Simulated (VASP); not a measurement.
# Si (I4_1/amd) in VASP: G0W0 quasiparticle levels with PBEsol

Aim: the G0W0 quasiparticle levels of Si with PBEsol.

All numbers are computed with VASP 6.6.1; they aren't measurements. Logs are shortened: lines on timing, memory, paths and dates and some standing lists are left out, and cuts for length are marked.

### 1 The cell of the first run

It takes space group I4_1/amd (No. 141, tetragonal). Conventional cell: a = 3.858 Å, b = 3.858 Å, c = 5.416 Å, α = 90.00°, β = 90.00°, γ = 90.00°. Si (site symmetry -4m2) has 4 Si at 2.36 Å within 3.1 Å.

### 2 G0W0 quasiparticle levels, PBEsol

File POSCAR:

```
Si
1.0
    0.0000000000      2.7276977521      2.7081195127
    2.7276977521      0.0000000000      2.7081195127
    2.7276977521      2.7276977521      0.0000000000
Si
2
Direct
    0.0000000000      0.0000000000      0.0000000000
    0.2500000000      0.2500000000      0.2500000000
```

File INCAR.step1:

```
SYSTEM = Si
PREC = Accurate
ENCUT = 500
EDIFF = 1E-8
ISMEAR = 0
SIGMA = 0.01
LREAL = .False.
LASPH = .True.
NELM = 80
ALGO = Normal
LWAVE = .True.
LCHARG = .False.
GGA = PS
```

File INCAR.step2:

```
SYSTEM = Si
PREC = Accurate
ENCUT = 500
EDIFF = 1E-8
ISMEAR = 0
SIGMA = 0.01
LREAL = .False.
LASPH = .True.
NELM = 1
ALGO = Exact
LWAVE = .True.
LCHARG = .False.
GGA = PS
NBANDS = 224
LOPTICS = .True.
ISTART = 1
```

File INCAR.step3:

```
SYSTEM = Si
PREC = Accurate
ENCUT = 500
EDIFF = 1E-8
ISMEAR = 0
SIGMA = 0.01
LREAL = .False.
LASPH = .True.
ALGO = EVGW0
LWAVE = .False.
LCHARG = .False.
GGA = PS
NELMGW = 1
NBANDS = 224
ENCUTGW = 180.0
NOMEGA = 96
PRECFOCK = Fast
ISTART = 1
NBANDSGW = 12
OMEGAMAX = 20
```

File KPOINTS:

```
regular mesh
0
Gamma
  4 4 4
  0 0 0
```

Potentials or basis: VASP PAW PBE potentials, release 64 (Si_GW).

Launch:

```
$ cat potpaw_PBE.64/Si_GW/POTCAR > POTCAR
$ cp INCAR.step1 INCAR
$ mpirun -np 1 vasp_std > vasp.out
$ cp INCAR.step2 INCAR
$ mpirun -np 1 vasp_std > vasp.out
$ cp INCAR.step3 INCAR
$ mpirun -np 1 vasp_std > vasp.out
```

OUTCAR:

```text
SYSTEM = Si
   PREC = Accurate
   ENCUT = 500
   EDIFF = 1E-8
   ISMEAR = 0
   LREAL = .False.
   LASPH = .True.
   GGA = PS
   NELMGW = 1
   ENCUTGW = 180.0
   PRECFOCK = Fast
   ISTART = 1

 ion  position               nearest neighbor table
   1  0.000  0.000  0.000-   2 2.36   2 2.36   2 2.36   2 2.36
   2  0.250  0.250  0.250-   1 2.36   1 2.36   1 2.36   1 2.36

  LATTYP: Found a body centered tetragonal cell.
 ALAT       =     3.8575471551
 C/A-ratio  =     1.4040629467

  Lattice vectors:

 A1 = (   0.0000000000,  -2.7276977521,  -2.7081195127)
 A2 = (   0.0000000000,   2.7276977521,  -2.7081195127)
 A3 = (   2.7276977521,   0.0000000000,   2.7081195127)

Analysis of symmetry for initial positions (statically):
=====================================================================
 Subroutine PRICEL returns:
 Original cell was already a primitive cell.

 Routine SETGRP: Setting up the symmetry group for a
 body centered tetragonal supercell.

 Subroutine GETGRP returns: Found 16 space group operations
 (whereof  8 operations were pure point group operations)
 out of a pool of 16 trial point group operations.

The static configuration has the point symmetry D_2d.
 The point group associated with its full space group is D_4h.

Analysis of symmetry for dynamics (positions and initial velocities):
=====================================================================
 Subroutine PRICEL returns:
 Original cell was already a primitive cell.

 Routine SETGRP: Setting up the symmetry group for a
 body centered tetragonal supercell.

 Subroutine GETGRP returns: Found 16 space group operations
 (whereof  8 operations were pure point group operations)
 out of a pool of 16 trial point group operations.

The dynamic configuration has the point symmetry D_2d.
 The point group associated with its full space group is D_4h.

 Subroutine INISYM returns: Found 16 space group operations
 (whereof  8 operations are pure point group operations),
 and found     1 'primitive' translations

----------------------------------------------------------------------------------------

                                     Primitive cell

  volume of cell :      40.2986

  direct lattice vectors                    reciprocal lattice vectors
     0.000000000  2.727697752  2.708119513    -0.183304767  0.183304767  0.184629961
     2.727697752  0.000000000  2.708119513     0.183304767 -0.183304767  0.184629961
     2.727697752  2.727697752  0.000000000     0.183304767  0.183304767 -0.184629961

  length of vectors
     3.843728180  3.843728180  3.857547155     0.318260110  0.318260110  0.318260110

  position of ions in fractional coordinates (direct lattice)
     0.000000000  0.000000000  0.000000000
     0.250000000  0.250000000  0.250000000

  ion indices of the primitive-cell ions
   primitive index   ion index
                 1           1
                 2           2

----------------------------------------------------------------------------------------

 KPOINTS: regular mesh

Automatic generation of k-mesh.
 Grid dimensions read from file:
 generate k-points for:    4    4    4

 Generating k-lattice:

  Cartesian coordinates                     Fractional coordinates (reciprocal lattice)
    -0.045826192  0.045826192  0.046157490     0.250000000  0.000000000  0.000000000
     0.045826192 -0.045826192  0.046157490     0.000000000  0.250000000  0.000000000
     0.045826192  0.045826192 -0.046157490     0.000000000  0.000000000  0.250000000

  Length of vectors
     0.079565027  0.079565027  0.079565027

  Shift w.r.t. Gamma in fractional coordinates (k-lattice)
     0.000000000  0.000000000  0.000000000

 Subroutine IBZKPT returns following result:
 ===========================================

 Found     13 irreducible k-points:

 Following reciprocal coordinates:
            Coordinates               Weight
  0.000000  0.000000  0.000000      1.000000
  0.250000  0.000000  0.000000      8.000000
  0.500000  0.000000  0.000000      4.000000
  0.250000  0.250000  0.000000      2.000000
  0.500000  0.250000  0.000000      8.000000
 -0.250000  0.250000  0.000000      4.000000
  0.500000  0.500000  0.000000      1.000000
  0.250000  0.000000  0.250000      4.000000
  0.500000  0.000000  0.250000     16.000000
 -0.250000 -0.000000  0.250000      8.000000
 -0.250000  0.500000  0.250000      4.000000
  0.500000  0.000000  0.500000      2.000000
 -0.250000  0.250000  0.500000      2.000000
   k-points           NKPTS =     13   k-points in BZ     NKDIM =     64   number of bands    NBANDS=    224
   number of dos      NEDOS =    301   number of ions     NIONS =      2
   total plane-waves  NPLWV =  21952
   dimension x,y,z NGX =    28 NGY =   28 NGZ =   28
   dimension x,y,z NGXF=    56 NGYF=   56 NGZF=   56
   ions per type =               2
   NGX,Y,Z   is equivalent  to a cutoff of  12.11, 12.11, 12.07 a.u.
   NGXF,Y,Z  is equivalent  to a cutoff of  24.22, 24.22, 24.13 a.u.
 SYSTEM =  Si
   PREC   = accura    normal or accurate (medium, high low for compatibility)
   ISTART =      1    job   : 0-new  1-cont  2-samecut
   ICHARG =      0    charge: 1-file 2-atom 10-const
   ISPIN  =      1    spin polarized calculation?
   LNONCOLLINEAR =      F non collinear calculations
   LSORBIT =      F    spin-orbit coupling
   LASPH  =      T    aspherical Exc in radial PAW
   ENCUT  =  500.0 eV  36.75 Ry    6.06 a.u.   7.01  7.01  7.03*2*pi/ulx,y,z
   NELM   =     60;   NELMIN=  2; NELMDL=  0     # of ELM steps
   EDIFF  = 0.1E-07   stopping-criterion for ELM
   LREAL  =      F    real-space projection
   EDIFFG = 0.1E-06   stopping-criterion for IOM
   NSW    =      0    number of steps for IOM
   IBRION =     -1    ionic relax: 0-MD 1-quasi-New 2-CG
   NFREE  =      0    steps in history (QN), initial steepest desc. (CG)
   ISIF   =      0    stress and relaxation
   ISYM   =      3    0-nonsym 1-usesym 2-fastsym
   POTIM  = 0.5000    time-step for ionic-motion
   TEBEG  =    0.0;   TEEND  =   0.0 temperature during run
   PSTRESS=    0.0 pullay stress
   NELECT =       8.0000    total number of electrons
   NUPDOWN=      -1.0000    fix difference up-down
   EMIN   =  10.00;   EMAX   =-10.00  energy-range for DOS
   EFERMI =   0.00;   METHOD = LEGACY
   ISMEAR =     0;   SIGMA  =   0.01  broadening in eV -4-tet -1-fermi 0-gaus
   EFERMI_NEDOS =   21; number of points for ismear=-14 and -15
   IALGO  =     38    algorithm
   IMIX   =      4    mixing-type and parameters
     AMIX     =   0.40;   BMIX     =  1.00
     AMIX_MAG =   1.60;   BMIX_MAG =  1.00
  volume/ion in A,a.u.               =      20.15       135.97
  Fermi-wavevector in a.u.,A,eV,Ry     =   0.955010  1.804708 12.409121  0.912045
  Thomas-Fermi vector in A             =   2.083809
   LORBIT       =      0    0 simple, 1 ext, 2 COOP (PROOUT), +10 PAW based schemes
   GGA     = PS    functional components
   LHFCALC =     T    Hartree Fock is set to
   PRECFOCK=fast      Normal, Fast or Accurate (Low or Medium for compatibility)
   ENCUT4O =  -1.0   cutoff for four orbital integrals eV
   NKREDX  =     1    reduce k-point grid by
   NKREDY  =     1    reduce k-point grid by
   NKREDZ  =     1    reduce k-point grid by
   AEXX    =    1.0000 exact exchange contribution
   HFSCREEN=    0.0000 screening length (either q_TF or 0.3 A-1)
   HFSCREENC=   0.0000 screening length for correlation (either q_TF or 0.3 A-1)
   ENCUTFOCK=  -1.0 apply spherical cutoff to Coloumb kernel
   IVDW    =     0    specifies the selected vdW correction
   LEPSILON=     F    determine dielectric tensor
   LRPA    =     F    only Hartree local field effects (RPA)
   LRPAFORCE           =     F    calculate RPA forces
   ENCUTGW             = 180.0    cutoff for response function in eV
   ENCUTGWSOFT         = 144.0    soft cutoff for Coulomb kernel in GW response function in eV
   ENCUTLF             =  -1.0    cutoff for local field effects
   NELMGW              =     1    number of iterations in solving QP/BSE equation
   NELMHF              =     1    number of iterations in the inner HF iteration
   NKREDLFX            =     1    NKREDLFY  =   1   NKREDLFZ  =   1
 non-spin polarized calculation
 Gauss-broadening in eV      SIGMA  =   0.01
  energy-cutoff  :      500.00
  volume of cell :       40.30
 maximum number of plane-waves:      1036
  NGX = 16; NGY = 16; NGZ = 16
   NGX = 13   NGY = 13   NGZ = 13
 maximum number of plane-waves:       229

 QP shifts <psi_nk| G(iteration)W_0 |psi_nk>: iteration 1
 for sc-GW calculations column KS-energies equals QP-energies in previous step
 and V_xc(KS)=  KS-energies - (<T + V_ion + V_H > + <T+V_H+V_ion>^1  + <V_x>^1)

 k-point   1 :       0.0000    0.0000    0.0000
  band No.  KS-energies  QP-energies   sigma(KS)   V_xc(KS)     V^pw_x(r,r')   Z            occupation Imag(sigma)

      1      -6.5520      -7.0175     -11.1140     -10.4579     -17.4413       0.7094       2.0000       1.1551
      2       5.3882       4.8114     -12.1468     -11.3871     -12.9717       0.7591       2.0000       0.0153
      3       5.3882       4.8114     -12.1468     -11.3871     -12.9717       0.7591       2.0000       0.0153
      4       5.4381       4.8622     -12.1340     -11.3748     -12.9478       0.7585       2.0000       0.0146
      5       7.8856       7.9899     -10.0066     -10.1445      -5.5797       0.7564       0.0000      -0.0727
      6       7.9113       8.0153     -10.0035     -10.1409      -5.5714       0.7577       0.0000      -0.0724
      7       7.9113       8.0153     -10.0035     -10.1409      -5.5714       0.7577       0.0000      -0.0724
      8       8.6481       8.8407     -10.8113     -11.0693      -5.8412       0.7465       0.0000      -0.0919
      9      13.0031      13.1480      -9.8444     -10.0355      -4.1950       0.7581       0.0000      -0.2094
     10      13.0739      13.0007      -8.1253      -8.0312      -2.6258       0.7774       0.0000      -0.2798
     11      13.1332      13.2764      -9.8513     -10.0433      -4.1713       0.7452       0.0000      -0.2178
     12      16.3835      16.2635      -8.6509      -8.4931      -2.2499       0.7604       0.0000      -0.5708

 k-point   2 :       0.2500    0.0000    0.0000
  band No.  KS-energies  QP-energies   sigma(KS)   V_xc(KS)     V^pw_x(r,r')   Z            occupation Imag(sigma)

      1      -5.7528      -6.1970     -11.2203     -10.5349     -17.1804       0.6481       2.0000       0.9889
      2       1.4558       0.9150     -11.4585     -10.7093     -13.7362       0.7218       2.0000       0.0886
      3       4.6136       4.0422     -11.9091     -11.1537     -12.9366       0.7563       2.0000       0.0153
      4       4.6661       4.0971     -11.9048     -11.1516     -12.9179       0.7555       2.0000       0.0149
      5       7.3304       7.4260     -10.0848     -10.2103      -5.6990       0.7617       0.0000      -0.0711
      6       8.8316       8.9321     -10.0323     -10.1659      -5.3243       0.7522       0.0000      -0.0907
      7       8.8531       8.9534     -10.0551     -10.1886      -5.3376       0.7513       0.0000      -0.0916
      8      12.1917      12.2735     -10.5181     -10.6295      -4.7858       0.7344       0.0000      -0.2100
      9      12.4975      12.5819      -9.5689      -9.6824      -4.0015       0.7436       0.0000      -0.2205
     10      12.5276      12.6101      -9.5514      -9.6629      -3.9768       0.7404       0.0000      -0.2231
     11      14.1481      14.0640      -8.2630      -8.1505      -2.4435       0.7480       0.0000      -0.3410
     12      17.0143      16.9690      -9.0025      -8.9402      -2.6374       0.7274       0.0000      -0.5143
[... 148 lines left out ...]
      1      -2.4255      -2.9146     -11.5577     -10.8511     -15.9711       0.6923       2.0000       0.4728
      2      -2.4255      -2.9146     -11.5577     -10.8511     -15.9711       0.6923       2.0000       0.4728
      3       2.5552       1.9585     -11.4746     -10.6619     -13.3758       0.7342       2.0000       0.0433
      4       2.5552       1.9585     -11.4746     -10.6619     -13.3758       0.7342       2.0000       0.0433
      5       6.0051       6.0400      -9.0466      -9.0916      -5.0372       0.7737       0.0000      -0.0655
      6       6.0051       6.0400      -9.0466      -9.0916      -5.0372       0.7737       0.0000      -0.0655
      7      15.3955      15.4538     -10.7291     -10.8102      -3.7007       0.7196       0.0000      -0.5289
      8      15.3955      15.4538     -10.7291     -10.8102      -3.7007       0.7196       0.0000      -0.5289
      9      16.3027      16.3255     -10.5249     -10.5558      -3.9732       0.7414       0.0000      -0.5442
     10      16.3027      16.3255     -10.5249     -10.5558      -3.9732       0.7414       0.0000      -0.5442
     11      17.8340      17.8883     -10.0958     -10.1708      -3.2872       0.7225       0.0000      -0.6786
     12      17.8340      17.8883     -10.0958     -10.1708      -3.2872       0.7225       0.0000      -0.6786

 k-point  13 :      -0.2500    0.2500    0.5000
  band No.  KS-energies  QP-energies   sigma(KS)   V_xc(KS)     V^pw_x(r,r')   Z            occupation Imag(sigma)

      1      -2.2527      -2.7405     -11.6850     -10.9746     -16.0323       0.6867       2.0000       0.4478
      2      -2.2527      -2.7405     -11.6850     -10.9746     -16.0323       0.6867       2.0000       0.4478
      3       1.5058       0.9583     -10.7856     -10.0387     -12.8548       0.7330       2.0000       0.0720
      4       1.5058       0.9583     -10.7856     -10.0387     -12.8548       0.7330       2.0000       0.0720
      5       9.6206       9.6289      -9.6846      -9.6955      -4.9014       0.7546       0.0000      -0.1019
      6       9.6206       9.6289      -9.6846      -9.6955      -4.9014       0.7546       0.0000      -0.1019
      7      10.3775      10.4936     -10.0224     -10.1791      -4.6709       0.7409       0.0000      -0.1483
      8      10.3775      10.4936     -10.0224     -10.1791      -4.6709       0.7409       0.0000      -0.1483
      9      15.7978      15.8447     -10.6743     -10.7389      -3.8830       0.7261       0.0000      -0.5293
     10      15.7978      15.8447     -10.6743     -10.7389      -3.8830       0.7261       0.0000      -0.5293
     11      18.2295      18.2942     -10.3876     -10.4756      -3.3838       0.7345       0.0000      -0.7139
     12      18.2295      18.2942     -10.3876     -10.4756      -3.3838       0.7345       0.0000      -0.7139
```

It took 3.6 min on 1 thread of AMD EPYC 9R45 (Zen 5), shared host; peak memory 0.54 GiB.

What came out:

| Item | Value |
| --- | --- |
| Quasiparticle gap | 1.12 eV |
| Least direct quasiparticle gap | 3.13 eV |
| Band gap of the starting levels on the mesh | 0.51 eV |
| Least direct gap of the starting levels on the mesh | 2.45 eV |

Caveat: the k points lie up to 0.50 Å⁻¹ apart; bands, screening cutoff and mesh are small and nothing is extrapolated, so the quasiparticle values aren't converged.
